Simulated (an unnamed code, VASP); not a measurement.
# One calculation of Zn, two programs

File POSCAR:

```
Zn
1.0
    2.6143598000      0.0000000000      0.0000000000
   -1.3071799000      2.2641020000      0.0000000000
    0.0000000000      0.0000000000      4.8731610200
Zn
2
Direct
    0.3333333300      0.6666666700      0.2500000000
    0.6666666700      0.3333333300      0.7500000000
```

INCAR.step1

```
SYSTEM = Zn
ALGO = Normal
EDIFF = 1E-5
EDIFFG = -0.005
ENCUT = 550
GGA = PE
GGA_COMPAT = .False.
IBRION = 2
ISIF = 3
ISMEAR = 0
LASPH = .True.
LCHARG = .False.
LREAL = .False.
LWAVE = .True.
NELM = 120
NELMIN = 4
NSW = 100
PREC = Accurate
SIGMA = 0.1
```

Contents of INCAR.step2:

```
SYSTEM = Zn
ALGO = Normal
EDIFF = 1E-7
EDIFFG = -0.002
ENCUT = 550
GGA_COMPAT = .False.
IBRION = 2
ISIF = 3
ISMEAR = 0
ISTART = 1
LASPH = .True.
LCHARG = .False.
LMIXTAU = .True.
LREAL = .False.
LWAVE = .False.
METAGGA = R2SCAN
NELM = 120
NELMIN = 4
NSW = 100
PREC = Accurate
SIGMA = 0.1
```

File KPOINTS:

```
k-points
0
Gamma
  18 18 10
  0 0 0
```

Input for the unnamed code:

```yaml
crystal:
  lattice:
    - [2.6143598, 0.0, 0.0]
    - [-1.3071799, 2.264102, 0.0]
    - [0.0, 0.0, 4.87316102]
  atoms:
    - { symbol: Zn, position: [0.33333333, 0.66666667, 0.25] }
    - { symbol: Zn, position: [0.66666667, 0.33333333, 0.75] }
basis:
  ecutwfc: 500
kpoints:
  mp_grid: { grid: [18, 18, 10] }
hamiltonian:
  xc: r2scan
  pseudopotentials: { kind: paw, paw: { folder: soft_1 } }
scf:
  occupations: { method: gaussian, width: 0.1 }
output:
  forces: true
  stress: true
  eigenvalues: true
relax:
  adjacent_minimum: "off"
  f_tol: 0.002
  max_steps: 80
  cell: { stress_tol: 0.02 }
```

Alike in both runs: task relaxation of cell and atoms; functional r2SCAN; k mesh 18 × 18 × 10; occupations gaussian, width 0.1 eV; no spin polarisation.

```csv
,VASP,unnamed code
version,VASP 6.6.1,unnamed code
potentials or method,"VASP PAW PBE potentials, release 64 (Zn)","scalar-relativistic, plane waves, PAW"
plane-wave cutoff (eV),550,500
valence electrons in the cell,24,24
```

The unnamed code gave:

| Item | Value |
| --- | --- |
| gap on the k mesh at the Fermi level, each at its own relaxed structure (eV) | none |
| relaxed volume (Å³/atom) | 14.53 |
| relaxed length of the cell vector where the two differ most in proportion (Å) | 2.596 |

Task: Estimate VASP's values.

Result: gap on the k mesh at the Fermi level, each at its own relaxed structure (eV): none; relaxed volume (Å³/atom): 14.61; relaxed length of the cell vector where the two differ most in proportion (Å): 2.601.

VASP's potentials were made for PBE, not for r2SCAN. A gap of «none» marks a metal or a gap that the smearing closes.

How long it took:

- unnamed code: 19 s of wall time on 4 threads of an Intel Xeon Platinum 8488C (Sapphire Rapids), started by `dft run input.yaml --threads 4 --pin off --max-ram 10240MiB --backend cpu --events-out ev --progress --plain --runs-dir out`.

Each run was timed once on a shared host, so it is rough. The unnamed code's time covers its whole relaxation, of 9 steps. The unnamed code was a development build.
